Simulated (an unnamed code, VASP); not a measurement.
# Two plane-wave programs on Cs

Contents of INCAR:

```
PREC = Accurate
ENCUT = 500
EDIFF = 1E-7
ISMEAR = -1
SIGMA = 0.1
LREAL = False
LASPH = True
NELM = 120
ALGO = Normal
ISIF = 3
LWAVE = False
LCHARG = False
GGA = RE
IBRION = 2
NSW = 80
EDIFFG = -0.01
GGA_COMPAT = False
NELMIN = 4
```

KPOINTS

```
Automatic mesh
0
Gamma
  7 7 7
```

File POSCAR:

```
Cs
1.0
    4.9225963477      0.0000000000      0.0000000000
    0.0000000000      4.9225963477      0.0000000000
    0.0000000000      0.0000000000      4.9225963477
Cs
1
Direct
    0.0000000000      0.0000000000      0.0000000000
```

Input for the unnamed code:

```yaml
crystal:
  lattice:
    - [4.9225963477, 0.0, 0.0]
    - [0.0, 4.9225963477, 0.0]
    - [0.0, 0.0, 4.9225963477]
  atoms:
    - { symbol: Cs, position: [0.0, 0.0, 0.0] }
hamiltonian:
  xc: revpbe
  pseudopotentials:
    kind: paw
    paw:
      Cs: "pseudopotentials/Cs.paw"
basis:
  ecutwfc: 420
  fft_grid_basis: typed
kpoints:
  mp_grid: { grid: [7, 7, 7], shift: [0, 0, 0] }
magnetization:
  spin_polarized: false
scf:
  occupations: { method: fermi_dirac, width: 0.1 }
relax:
  max_steps: 60
  f_tol: 0.01
  cell: {}
```

Alike in both runs: task relaxation of cell and atoms; functional revPBE; k mesh 7 × 7 × 7; occupations fermi-dirac, width 0.1 eV; no spin polarisation.

```csv
,VASP,unnamed code
version,VASP 6.6.1,unnamed code
potentials or method,"VASP PAW PBE potentials, release 64 (Cs_sv)","plane waves (420 eV) with PAW, scalar-relativistic"
plane-wave cutoff (eV),500,420
valence electrons in the cell,9,9
```

The unnamed code gave:

| Property | Result |
| --- | --- |
| relaxed volume (Å³/atom) | 140.62 |
| relaxed length of the cell vector where the two differ most in proportion (Å) | 5.200 |

Task: What did VASP give for the same quantities?

Result: Relaxed volume (Å³/atom): 140.15; relaxed length of the cell vector where the two differ most in proportion (Å): 5.194.

VASP's potentials were made for PBE, not for revPBE.

Spin-orbit coupling is off throughout. Noted on VASP's run: the volume moved by over 15 %.
